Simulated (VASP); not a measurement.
Write the native input for VASP 6.6.1 that does the following.

* Task: single point
* Functional: PBE
* Potentials or basis: VASP PAW PBE potentials, release 64 (K_sv, As)
* Cutoff: 500 eV
* k mesh: 8 × 8 × 6
* Occupations: gaussian, width 0.1 eV
* Spin: no spin polarisation
* Dipole correction: no
* Further INCAR settings: ALGO = Normal; EDIFF = 1e-06; NBANDS = 28

The structure of K4As lies in POSCAR:

```
K4As
1.0
    5.5928188603      0.0000000000      0.0000000000
    0.0000000000      5.5928188603      0.0000000000
    0.0000000000      0.0000000000      7.9805204061
K As
4 1
Direct
    0.5000000000      0.0000000000      0.2279297123
    0.0000000000      0.5000000000      0.7720702877
    0.5000000000      0.0000000000      0.7720702877
    0.0000000000      0.5000000000      0.2279297123
    0.0000000000      0.0000000000      0.0000000000
```

One way to write it, as run:

INCAR

```
PREC = Accurate ; ENCUT = 500
EDIFF = 1E-6 ; ISMEAR = 0
SIGMA = 0.1 ; LREAL = False
LASPH = True ; NELM = 120
ALGO = Normal ; ISIF = 2
LWAVE = False ; LCHARG = False
GGA = PE ; NBANDS = 28
GGA_COMPAT = False
```

KPOINTS

```
Automatic mesh
0
Gamma
  8 8 6
```

Potentials or basis: VASP PAW PBE potentials, release 64 (K_sv, As).

Run with:

```bash
$ cat potpaw_PBE.64/K_sv/POTCAR potpaw_PBE.64/As/POTCAR > POTCAR
$ mpirun -np 1 vasp_std > vasp.out
```

Results of the run:

```json
{"Pressure": "0.6 GPa", "Band gap on the k mesh": "zero (an odd number of electrons rules out a gap without spin polarisation)"}
```

Run time: 7.5 min on 1 thread of Oxide Virtual Turin-like Processor (shared host), peak memory 0.47 GiB.
